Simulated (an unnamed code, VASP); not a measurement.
## One calculation of BaZnSbF, two programs

File INCAR:

```
SYSTEM = BaZnSbF
PREC = Accurate
ENCUT = 600
EDIFF = 1E-6
ISMEAR = -1
SIGMA = 0.1
LREAL = .FALSE.
LASPH = .TRUE.
NELM = 100
ALGO = Normal
ISIF = 3
LWAVE = .FALSE.
LCHARG = .FALSE.
GGA = PS
IBRION = 2
NSW = 80
EDIFFG = -0.01
```

Contents of KPOINTS:

```
Automatic mesh
0
G
  7 7 4
  0 0 0
```

File POSCAR:

```
BaZnSbF
1.0
    4.4383500000      0.0000000000      0.0000000000
    0.0000000000      4.4383500000      0.0000000000
    0.0000000000      0.0000000000      9.7789100000
Ba Zn Sb F
2 2 2 2
Direct
    0.0000000000      0.5000000000      0.3507900000
    0.5000000000      0.0000000000      0.6492100000
    0.5000000000      0.5000000000      0.0000000000
    0.0000000000      0.0000000000      0.0000000000
    0.5000000000      0.0000000000      0.1660400000
    0.0000000000      0.5000000000      0.8339600000
    0.5000000000      0.5000000000      0.5000000000
    0.0000000000      0.0000000000      0.5000000000
```

Input for the unnamed code:

```yaml
crystal:
  lattice:
    - [4.43835, 0.0, 0.0]
    - [0.0, 4.43835, 0.0]
    - [0.0, 0.0, 9.77891]
  atoms:
    - { symbol: Ba, position: [0.0, 0.5, 0.35079] }
    - { symbol: Ba, position: [0.5, 0.0, 0.64921] }
    - { symbol: Zn, position: [0.5, 0.5, 0.0] }
    - { symbol: Zn, position: [0.0, 0.0, 0.0] }
    - { symbol: Sb, position: [0.5, 0.0, 0.16604] }
    - { symbol: Sb, position: [0.0, 0.5, 0.83396] }
    - { symbol: F, position: [0.5, 0.5, 0.5] }
    - { symbol: F, position: [0.0, 0.0, 0.5] }
  symmetry: { tolerance: 0.0003 }
hamiltonian:
  xc: pbesol
  pseudopotentials: { kind: paw, paw: { folder: soft_1 } }
basis:
  ecutwfc: 420
magnetization:
  spin_polarized: false
scf:
  occupations: { method: fermi_dirac, width: 0.1 }
kpoints:
  mp_grid: { grid: [7, 7, 4], shift: [0, 0, 0] }
output:
  forces: true
  stress: true
  eigenvalues: true
relax:
  max_steps: 60
  cell: {}
```

Alike in both runs: task relaxation of cell and atoms; functional PBEsol; k mesh 7 × 7 × 4; occupations fermi-dirac, width 0.1 eV; no spin polarisation.

```csv
,VASP,unnamed code
version,VASP 6.6.1,unnamed code
potentials or method,"VASP PAW PBE potentials, release 64 (Ba_sv, Zn, Sb, F)",PAW plane waves
plane-wave cutoff (eV),600,420
valence electrons in the cell,68,88
```

```tsv
	VASP	unnamed code	unnamed code less VASP
gap on the k mesh at the Fermi level, each at its own relaxed structure (eV)	none	none	-
relaxed volume (Å³/atom)	23.58	23.25	-0.331
relaxed length of the cell vector where the two differ most in proportion (Å)	9.677	9.587	-0.0898
```

VASP's potentials were made for PBE, not for PBEsol, and the unnamed code warns of the same on its side. A gap of «none» marks a metal or a gap that the smearing closes. VASP's potentials hold 68 valence electrons a cell and the unnamed code's 88, so a difference there can come from the potentials and not from the codes.

Neither program's run includes spin-orbit coupling.

Cost of the runs:

- unnamed code: 103 s of wall time on 2 threads of an Arm Neoverse V2, started by `dft run input.yaml --threads 2 --pin off --max-ram 5632MiB --backend cpu --events-out ev --progress --plain --runs-dir out`.

Each run was timed once on a host shared with other jobs, which can slow it. The unnamed code's time covers its whole relaxation, of 9 steps. The unnamed code was a development build. These times show the scale of the cost.
